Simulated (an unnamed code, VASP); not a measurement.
ZrO2 in VASP and in the unnamed code

POSCAR

```
ZrO2
1.0
    0.0000000000      2.6210549933      2.5196149172
    2.6210549933      0.0000000000      2.5196149172
    2.6210549933      2.6210549933      0.0000000000
Zr O
1 2
Direct
    0.0000000000      0.0000000000      0.0000000000
    0.2500000000      0.2500000000      0.2500000000
    0.7500000000      0.7500000000      0.7500000000
```

INCAR.step1

```
ALGO = Normal ; EDIFF = 1E-4
ENCUT = 520 ; GGA = PE
GGA_COMPAT = False ; ISMEAR = 0
LASPH = True ; LCHARG = False
LMAXMIX = 4 ; LREAL = False
LSORBIT = True ; LWAVE = True
MAGMOM = 0 0 0 0 0 0 0 0 0 ; NBANDS = 37
NELM = 150 ; PREC = Accurate
SIGMA = 0.01
```

File INCAR.step2:

```
ALGO = Normal ; EDIFF = 1E-6
ENCUT = 520 ; GGA_COMPAT = False
ISIF = 2 ; ISMEAR = 0
ISTART = 1 ; LASPH = True
LCHARG = False ; LMAXMIX = 4
LMIXTAU = True ; LORBIT = 11
LORBMOM = True ; LREAL = False
LSORBIT = True ; LWAVE = False
MAGMOM = 0 0 0 0 0 0 0 0 0 ; METAGGA = R2SCAN
NBANDS = 37 ; NELM = 150
PREC = Accurate ; SIGMA = 0.01
```

The input KPOINTS:

```
k-points
0
Gamma
  8 8 8
```

Input for the unnamed code:

```yaml
crystal:
  lattice:
    - [0.0, 2.6210549933, 2.5196149172]
    - [2.6210549933, 0.0, 2.5196149172]
    - [2.6210549933, 2.6210549933, 0.0]
  atoms:
    - { symbol: Zr, position: [0.0, 0.0, 0.0] }
    - { symbol: O, position: [0.25, 0.25, 0.25] }
    - { symbol: O, position: [0.75, 0.75, 0.75] }
kpoints:
  mp_grid: { grid: [8, 8, 8] }
  band_path:
    path:
      - [0.0, 0.0, 0.0]
      - [0.5, 0.0, 0.5]
      - [0.625, 0.25, 0.625]
      - [0.375, 0.375, 0.75]
      - [0.5, 0.5, 0.5]
      - [0.5, 0.25, 0.75]
      - [0.5, 0.5, 0.0]
    npoints: 1
hamiltonian:
  xc: r2scan
scf:
  occupations: { method: fixed }
  n_extra_bands: 8
magnetization:
  noncollinear: true
  spin_orbit: true
output:
  forces: true
  stress: true
  eigenvalues: true
  write_density: true
  write_potential: true
  elf: true
  volumetric_format: npy
```

Change from the starting cell: epitaxial_xy strain +3.0%.

Alike in both runs: task single point; functional r2SCAN; k mesh 8 × 8 × 8; non-collinear spin, spin-orbit coupling.

|  | VASP | unnamed code |
| --- | --- | --- |
| version | VASP 6.6.1 | unnamed code |
| potentials or method | VASP PAW PBE potentials, release 64 (Zr_sv, O) | plane waves, PAW |
| plane-wave cutoff (eV) | 520 | 500 |
| occupations | gaussian, width 0.01 eV | fixed |
| valence electrons in the cell | 24 | 24 |

|  | VASP | unnamed code | unnamed code less VASP |
| --- | --- | --- | --- |
| pressure (GPa) | -11.1 | -11.4 | -0.26 |
| traceless stress, the component that is largest in VASP (GPa) | 11.31 | 11.32 | +0.012 |
| net moment per atom (μB) | 0.00 | 0.00 | 0.000 |

VASP's potentials were made for PBE, not for r2SCAN.

How long it took:

- unnamed code: 4.5 s of wall time on 1 NVIDIA H100 GPU, with 2 threads of an AMD EPYC 7R13 (Zen 3).

Each run was timed once on a shared host, so it is rough. A time includes anything else that the run computed. The unnamed code was a development build. These times show the scale of the cost.
